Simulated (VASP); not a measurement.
# Zr3S (P6_322) in VASP: notebook, part 2 of 2

VASP 6.6.1.

### 3 Relaxation of cell and atoms, PBE

This run uses another cell than the first one, of 20.56 Å³/atom.

Contents of INCAR:

```
PREC = Accurate ; ENCUT = 600
EDIFF = 1E-6 ; ISMEAR = 0
SIGMA = 0.1 ; LREAL = F
LASPH = T ; NELM = 100
ALGO = Normal ; ISIF = 3
LWAVE = F ; LCHARG = F
GGA = PE ; IBRION = 2
NSW = 80 ; EDIFFG = -0.05
```

Contents of KPOINTS:

```
Automatic mesh
0
Gamma
  6 6 4
```

Contents of POSCAR:

```
Zr3S
1.0
    5.9039381206      0.0000000000      0.0000000000
   -2.9519690603      5.1129603948      0.0000000000
    0.0000000000      0.0000000000      5.4500257450
Zr S
6 2
Direct
    0.0000000000      0.6605728796      0.5000000000
    0.0000000000      0.3394271204      0.0000000000
    0.6605728796      0.6605728796      0.0000000000
    0.6605728796      0.0000000000      0.5000000000
    0.3394271204      0.3394271204      0.5000000000
    0.3394271204      0.0000000000      0.0000000000
    0.6666666667      0.3333333333      0.7500000000
    0.3333333333      0.6666666667      0.2500000000
```

Potentials or basis: VASP PAW PBE potentials, release 64 (Zr_sv, S).

Started as:

```sh
cat potpaw_PBE.64/Zr_sv/POTCAR potpaw_PBE.64/S/POTCAR > POTCAR
mpirun -np 1 vasp_std > vasp.out
```

OUTCAR:

```text
PREC = Accurate
   ENCUT = 600
   EDIFF = 1E-6
   ISMEAR = 0
   LREAL = F
   LASPH = T
   NELM = 100
   ISIF = 3
   GGA = PE
   IBRION = 2
   NSW = 80
   EDIFFG = -0.05

 ion  position               nearest neighbor table
   1  0.000  0.661  0.500-   8 2.38   7 2.38   2 3.32   2 3.32   4 3.38   4 3.38   5 3.38   5 3.38
                             6 3.38   6 3.38   3 3.38   3 3.38   5 3.47   4 3.47
   2  0.000  0.339  0.000-   7 2.38   8 2.38   1 3.32   1 3.32   6 3.38   6 3.38   3 3.38   3 3.38
                             4 3.38   4 3.38   5 3.38   5 3.38   3 3.47   6 3.47
   3  0.661  0.661  0.000-   7 2.38   8 2.38   5 3.32   5 3.32   6 3.38   6 3.38   2 3.38   2 3.38
                             4 3.38   4 3.38   1 3.38   1 3.38   2 3.47   6 3.47
   4  0.661  0.000  0.500-   7 2.38   8 2.38   6 3.32   6 3.32   1 3.38   5 3.38   5 3.38   1 3.38
                             3 3.38   2 3.38   3 3.38   2 3.38   1 3.47   5 3.47
   5  0.339  0.339  0.500-   8 2.38   7 2.38   3 3.32   3 3.32   4 3.38   4 3.38   1 3.38   1 3.38
                             6 3.38   6 3.38   2 3.38   2 3.38   1 3.47   4 3.47
   6  0.339  0.000  0.000-   8 2.38   7 2.38   4 3.32   4 3.32   3 3.38   2 3.38   3 3.38   2 3.38
                             1 3.38   1 3.38   5 3.38   5 3.38   2 3.47   3 3.47
   7  0.667  0.333  0.750-   4 2.38   2 2.38   6 2.38   1 2.38   3 2.38   5 2.38
   8  0.333  0.667  0.250-   6 2.38   1 2.38   4 2.38   2 2.38   5 2.38   3 2.38

  LATTYP: Found a hexagonal cell.
 ALAT       =     5.9039381206
 C/A-ratio  =     0.9231170168

  Lattice vectors:

 A1 = (   5.9039381206,   0.0000000000,   0.0000000000)
 A2 = (  -2.9519690603,   5.1129603948,   0.0000000000)
 A3 = (   0.0000000000,   0.0000000000,   5.4500257450)

Analysis of symmetry for initial positions (statically):
=====================================================================
 Subroutine PRICEL returns:
 Original cell was already a primitive cell.

 Routine SETGRP: Setting up the symmetry group for a
 hexagonal supercell.

 Subroutine GETGRP returns: Found 12 space group operations
 (whereof  6 operations were pure point group operations)
 out of a pool of 24 trial point group operations.

The static configuration has the point symmetry D_3 .
 The point group associated with its full space group is D_6 .

Analysis of symmetry for dynamics (positions and initial velocities):
=====================================================================
 Subroutine PRICEL returns:
 Original cell was already a primitive cell.

 Routine SETGRP: Setting up the symmetry group for a
 hexagonal supercell.

 Subroutine GETGRP returns: Found 12 space group operations
 (whereof  6 operations were pure point group operations)
 out of a pool of 24 trial point group operations.

The dynamic configuration has the point symmetry D_3 .
 The point group associated with its full space group is D_6 .

 Subroutine INISYM returns: Found 12 space group operations
 (whereof  6 operations are pure point group operations),
 and found     1 'primitive' translations

----------------------------------------------------------------------------------------

                                     Primitive cell

  volume of cell :     164.5178

  direct lattice vectors                    reciprocal lattice vectors
     5.903938121  0.000000000  0.000000000     0.169378469  0.097790705  0.000000000
    -2.951969060  5.112960395  0.000000000     0.000000000  0.195581409  0.000000000
     0.000000000  0.000000000  5.450025745     0.000000000  0.000000000  0.183485372

  length of vectors
     5.903938121  5.903938121  5.450025745     0.195581409  0.195581409  0.183485372

  position of ions in fractional coordinates (direct lattice)
[... 70 lines left out ...]
   number of dos      NEDOS =    301   number of ions     NIONS =      8
   total plane-waves  NPLWV = 110592
   dimension x,y,z NGX =    48 NGY =   48 NGZ =   48
   dimension x,y,z NGXF=    96 NGYF=   96 NGZF=   96
   ions per type =               6   2
   NGX,Y,Z   is equivalent  to a cutoff of  13.52, 13.52, 14.64 a.u.
   NGXF,Y,Z  is equivalent  to a cutoff of  27.03, 27.03, 29.28 a.u.
 SYSTEM =  unknown system
   PREC   = accura    normal or accurate (medium, high low for compatibility)
   ISTART =      0    job   : 0-new  1-cont  2-samecut
   ICHARG =      2    charge: 1-file 2-atom 10-const
   ISPIN  =      1    spin polarized calculation?
   LNONCOLLINEAR =      F non collinear calculations
   LSORBIT =      F    spin-orbit coupling
   LASPH  =      T    aspherical Exc in radial PAW
   ENCUT  =  600.0 eV  44.10 Ry    6.64 a.u.  11.79 11.79 10.89*2*pi/ulx,y,z
   NELM   =    100;   NELMIN=  2; NELMDL= -5     # of ELM steps
   EDIFF  = 0.1E-05   stopping-criterion for ELM
   LREAL  =      F    real-space projection
   EDIFFG = -.5E-01   stopping-criterion for IOM
   NSW    =     80    number of steps for IOM
   IBRION =      2    ionic relax: 0-MD 1-quasi-New 2-CG
   NFREE  =      1    steps in history (QN), initial steepest desc. (CG)
   ISIF   =      3    stress and relaxation
   ISYM   =      2    0-nonsym 1-usesym 2-fastsym
   POTIM  = 0.5000    time-step for ionic-motion
   TEBEG  =    0.0;   TEEND  =   0.0 temperature during run
   PSTRESS=    0.0 pullay stress
   NELECT =      84.0000    total number of electrons
   NUPDOWN=      -1.0000    fix difference up-down
   EMIN   =  10.00;   EMAX   =-10.00  energy-range for DOS
   EFERMI =   0.00;   METHOD = LEGACY
   ISMEAR =     0;   SIGMA  =   0.10  broadening in eV -4-tet -1-fermi 0-gaus
   EFERMI_NEDOS =   21; number of points for ismear=-14 and -15
   IALGO  =     38    algorithm
   IMIX   =      4    mixing-type and parameters
     AMIX     =   0.40;   BMIX     =  1.00
     AMIX_MAG =   1.60;   BMIX_MAG =  1.00
  volume/ion in A,a.u.               =      20.56       138.78
  Fermi-wavevector in a.u.,A,eV,Ry     =   1.308470  2.472649 23.294438  1.712093
  Thomas-Fermi vector in A             =   2.439134
   LORBIT       =      0    0 simple, 1 ext, 2 COOP (PROOUT), +10 PAW based schemes
   GGA     = PE    functional components
   LHFCALC =     F    Hartree Fock is set to
   AEXX    =    0.0000 exact exchange contribution
   IVDW    =     0    specifies the selected vdW correction
   LEPSILON=     F    determine dielectric tensor
   LRPA    =     F    only Hartree local field effects (RPA)
 conjugate gradient relaxation of ions
 non-spin polarized calculation
 Gauss-broadening in eV      SIGMA  =   0.10
  energy-cutoff  :      600.00
  volume of cell :      164.52
 maximum number of plane-waves:      5542
 NGX is ok and might be reduce to    48
   NGX = 23   NGY = 23   NGZ = 21

--------------------------------------- Ionic step        1  -------------------------------------------

 number of electron      83.9999997 magnetization

 Free energy of the ion-electron system (eV)
  ---------------------------------------------------
  ext. energy  EPLUGINS =         0.00000000
  ---------------------------------------------------
  free energy    TOTEN  =       -64.53638724 eV

  energy without entropy =      -64.50079950  energy(sigma->0) =      -64.51859337

------------------------ aborting loop because EDIFF is reached ----------------------------------------

  FORCE on cell =-STRESS in cart. coord.  units (eV):
  Direction    XX          YY          ZZ          XY          YZ          ZX
  --------------------------------------------------------------------------------------
  -------------------------------------------------------------------------------------
  Total       10.5551414     10.5551414     14.8190332      0.0000000      0.0000000      0.0000000
  in kB      102.7926014    102.7926014    144.3170600      0.0000000      0.0000000      0.0000000
  external PRESSURE =     116.6340876 kB  Pullay stress =       0.0000000 kB
[... 107 lines left out ...]
  FREE ENERGIE OF THE ION-ELECTRON SYSTEM (eV)
  ---------------------------------------------------
  free  energy   TOTEN  =       -65.1968837347 eV

  energy  without entropy=      -65.1624029810  energy(sigma->0) =      -65.17964336

[... ionic steps 4 to 7 ...]

--------------------------------------- Ionic step        8  -------------------------------------------

 number of electron      83.9999995 magnetization

------------------------ aborting loop because EDIFF is reached ----------------------------------------
[... 79 lines left out ...]
--------------------------------------- Ionic step       10  -------------------------------------------

 number of electron      83.9999995 magnetization

 Free energy of the ion-electron system (eV)
  ---------------------------------------------------
  ext. energy  EPLUGINS =         0.00000000
  ---------------------------------------------------
  free energy    TOTEN  =       -65.44976820 eV

  energy without entropy =      -65.42931015  energy(sigma->0) =      -65.43953917

 E-fermi :   8.5826     XC(G=0): -10.9128

 val. band max:        8.5773776241   @ k =   0.1667   0.0000   0.0000
 cond. band min:       8.6493393031   @ k =   0.1667   0.0000   0.5000
 fundamental gap:      0.0719616790
 Fermi energy:         8.5825928889

 k-point     1 :       0.0000    0.0000    0.0000
  band No.  band energies     occupation
      1     -40.3538      2.00000
      2     -40.3007      2.00000
      3     -40.2765      2.00000
      4     -40.2765      2.00000
      5     -40.2697      2.00000
      6     -40.2697      2.00000
[... 1137 lines left out ...]
  FREE ENERGIE OF THE ION-ELECTRON SYSTEM (eV)
  ---------------------------------------------------
  free  energy   TOTEN  =       -65.4497682002 eV

  energy  without entropy=      -65.4293101473  energy(sigma->0) =      -65.43953917

 reached required accuracy - stopping structural energy minimisation
```

Run time: 13 min. Hardware: 1 thread of Intel Xeon 6975P-C (Granite Rapids), shared host; peak memory 0.43 GiB.

Results:

| Item | Value |
| --- | --- |
| Free energy | -65.4498 eV |
| Relaxed volume | 21.78 Å³/atom |
| Relaxed cell | a = 5.909 Å, b = 5.909 Å, c = 5.764 Å, α = 90.00°, β = 90.00°, γ = 120.00° |
| Space group after relaxing (to 0.1 Å) | P6_322 (No. 182) |
| Energy gained by relaxing | 114.2 meV/atom |
| Ionic steps | 10 |
| Pressure after relaxing | 0.0 GPa |
| Band gap on the k mesh | zero (bands 42 and 43 overlap by 0.01 eV) |

Forces in eV/Å, atoms in the order of the input:
```
Zr   0.001 -0.002  0.000
Zr  -0.001  0.002  0.000
Zr  -0.001 -0.002  0.000
Zr  -0.003  0.000  0.000
Zr   0.001  0.002  0.000
Zr   0.003  0.000  0.000
S    0.000  0.000  0.000
S    0.000  0.000  0.000
```

Step by step:
```csv
step,energy change (eV),largest force (eV/Å),pressure (GPa),volume (Å³)
1,0.0000,1.4890,11.66,164.52
2,0.3491,0.0460,-12.37,202.76
3,-0.6605,0.6262,-1.80,180.18
4,-0.6614,0.6499,-1.41,179.61
5,-0.8082,0.4587,-0.79,177.29
6,-0.9099,0.0125,0.86,173.05
7,-0.9109,0.0603,0.67,173.44
8,-0.9108,0.0456,0.73,173.31
9,-0.9066,0.0772,-1.08,175.84
10,-0.9134,0.0026,0.03,174.27
```

Final structure:
```cif
data_structure
_symmetry_space_group_name_H-M 'P 1'
_symmetry_Int_Tables_number 1
_cell_length_a 5.9088
_cell_length_b 5.9088
_cell_length_c 5.7636
_cell_angle_alpha 90.000
_cell_angle_beta 90.000
_cell_angle_gamma 120.000
_cell_volume 174.27
loop_
_atom_site_label
_atom_site_type_symbol
_atom_site_fract_x
_atom_site_fract_y
_atom_site_fract_z
_atom_site_occupancy
Zr1 Zr 0.00000 0.68076 0.50000 1
Zr2 Zr 0.00000 0.31924 0.00000 1
Zr3 Zr 0.68076 0.68076 0.00000 1
Zr4 Zr 0.68076 0.00000 0.50000 1
Zr5 Zr 0.31924 0.31924 0.50000 1
Zr6 Zr 0.31924 0.00000 0.00000 1
S1 S 0.66667 0.33333 0.75000 1
S2 S 0.33333 0.66667 0.25000 1
```

The gap in the log of VASP goes by the Fermi energy; the results here count the filled bands.